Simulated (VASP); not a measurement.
Write the native input for VASP 6.6.1 that does the following.

```
Task                   : single point
Functional             : PBE
Potentials or basis    : VASP PAW PBE potentials, release 64 (Al, O)
Cutoff                 : 600 eV
k mesh                 : 4 × 4 × 4
Occupations            : gaussian, width 0.2 eV
Spin                   : no spin polarisation
Dipole correction      : no
Further INCAR settings : ALGO = Normal; EDIFF = 1e-06; NBANDS = 21
```

The structure of Al6O lies in POSCAR:

```
Al6O
1.0
    0.0000000000      3.9106202856      3.9106202856
    3.9106202856      0.0000000000      3.9106202856
    3.9106202856      3.9106202856      0.0000000000
Al O
6 1
Direct
    0.5000000000      0.5000000000      0.0000000000
    0.5000000000      0.0000000000      0.5000000000
    0.0000000000      0.0000000000      0.5000000000
    0.0000000000      0.5000000000      0.0000000000
    0.0000000000      0.5000000000      0.5000000000
    0.5000000000      0.0000000000      0.0000000000
    0.0000000000      0.0000000000      0.0000000000
```

The cell was generated, and may not be a known phase.

One way to write it, as run:

INCAR

```
SYSTEM = Al6O
PREC = Accurate
ENCUT = 600
EDIFF = 1E-6
ISMEAR = 0
SIGMA = 0.2
LREAL = .FALSE.
LASPH = .TRUE.
NELM = 120
ALGO = Normal
ISIF = 2
LWAVE = .FALSE.
LCHARG = .TRUE.
GGA = PE
LELF = .TRUE.
LVHAR = .TRUE.
NBANDS = 21
GGA_COMPAT = .FALSE.
```

KPOINTS

```
regular mesh
0
G
  4 4 4
  0 0 0
```

Potentials or basis: VASP PAW PBE potentials, release 64 (Al, O).

Launch:

```console
$ cat potpaw_PBE.64/Al/POTCAR potpaw_PBE.64/O/POTCAR > POTCAR
$ mpirun -np 1 vasp_std > vasp.out
```

Results of the run:

```json
{
  "Pressure": "0.2 GPa",
  "Band gap on the k mesh": "zero (bands 12 and 13 overlap by 0.99 eV)"
}
```

It took 49 s on 1 thread of Intel Xeon 8481C (shared host), peak memory 0.3 GiB.
